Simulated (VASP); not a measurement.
Here is a VASP 6.6.1 calculation.

INCAR

```
SYSTEM = GaSi7O16
PREC = Accurate ; ENCUT = 520
EDIFF = 1E-6 ; ISMEAR = -1
SIGMA = 0.01 ; LREAL = .False.
LASPH = .True. ; NELM = 120
ALGO = Normal ; ISIF = 2
LWAVE = .False. ; LCHARG = .False.
GGA = PE ; NBANDS = 86
NELECT = 136.0 ; GGA_COMPAT = .False.
```

The input KPOINTS:

```
regular mesh
0
Gamma
  1 1 1
  0 0 0
```

The input POSCAR:

```
GaSi7O16
1.0
    0.0000000000      5.0813926894      7.0944098913
    5.0813926894      0.0000000000      7.0944098913
    5.0813926894      5.0813926894      0.0000000000
Si Ga O
7 1 16
Direct
    0.2535623594      0.2494898107      0.4492553573
    0.7559564198      0.7447255036      0.9524221683
    0.0659671595      0.6831783196      0.1396193899
    0.5832175320      0.1644138564      0.6179601443
    0.4132218064      0.8392045565      0.3647259709
    0.9363676351      0.3176738543      0.8789714687
   -0.0034102570      0.0029900266      0.3009704848
    0.4990758029      0.4981743657      0.7956570323
    0.1221860337      0.2168011892      0.6819985321
    0.5882374634      0.7383969866      0.1633400953
    0.4484481866      0.3460877412      0.7467773423
    0.9492436723      0.8704986243      0.2574917614
    0.4457061423      0.2335208113      0.4619115843
    0.9124942382      0.7588736072      0.9987596183
    0.2135097878      0.8492547920      0.3847427836
    0.7440121133      0.3259605760      0.8860009614
    0.0205499381      0.1658980134      0.0954233982
    0.5121743472      0.6941834360      0.5708009391
    0.3464897999      0.0714362444      0.3320916314
    0.8831297691      0.5408134319      0.8583835026
    0.2871443441      0.6387653895      1.0007718965
    0.8032681403      0.1308148439      0.4806406670
    0.1002212826      0.4749814806      0.3127171373
    0.6290128835      0.9472681040      0.7785435324
```

Potentials or basis: VASP PAW PBE potentials, release 64 (Si, Ga_d, O).

Launch:

```bash
$ cat potpaw_PBE.64/Si/POTCAR potpaw_PBE.64/Ga_d/POTCAR potpaw_PBE.64/O/POTCAR > POTCAR
$ mpirun -np 1 vasp_gam > vasp.out
```

Q: What does it give for the largest force?

A: 0.164 eV/Å.

Forces on the atoms (eV/Å):
```
Si   0.042 -0.077  0.033
Si   0.003 -0.116 -0.006
Si  -0.098  0.081 -0.036
Si  -0.042  0.054 -0.063
Si  -0.094 -0.004 -0.034
Si  -0.099  0.045  0.033
Si   0.098  0.027  0.128
Ga   0.051 -0.039  0.034
O    0.071 -0.013 -0.012
O    0.071  0.031  0.005
O   -0.012 -0.013  0.021
O   -0.033  0.013 -0.020
O    0.044  0.017 -0.018
O    0.003  0.016  0.017
O    0.059 -0.032 -0.063
O    0.061 -0.015 -0.056
O   -0.024 -0.019 -0.015
O   -0.046  0.034  0.014
O   -0.001 -0.004  0.044
O    0.034  0.010  0.013
O   -0.028 -0.039  0.008
O   -0.067 -0.012  0.012
O   -0.003  0.018 -0.046
O    0.010  0.038  0.006
```

Caveat: the k points lie up to 0.98 Å⁻¹ apart, too coarse for converged energies, forces and pressures; the cell carries a net charge on a neutralising background, which shifts energy and pressure.

The PBE single point behind this (24 atoms in its input) took 3.7 min on one MPI rank of Intel Xeon 8481C. The host was shared with other jobs, which can slow a run.
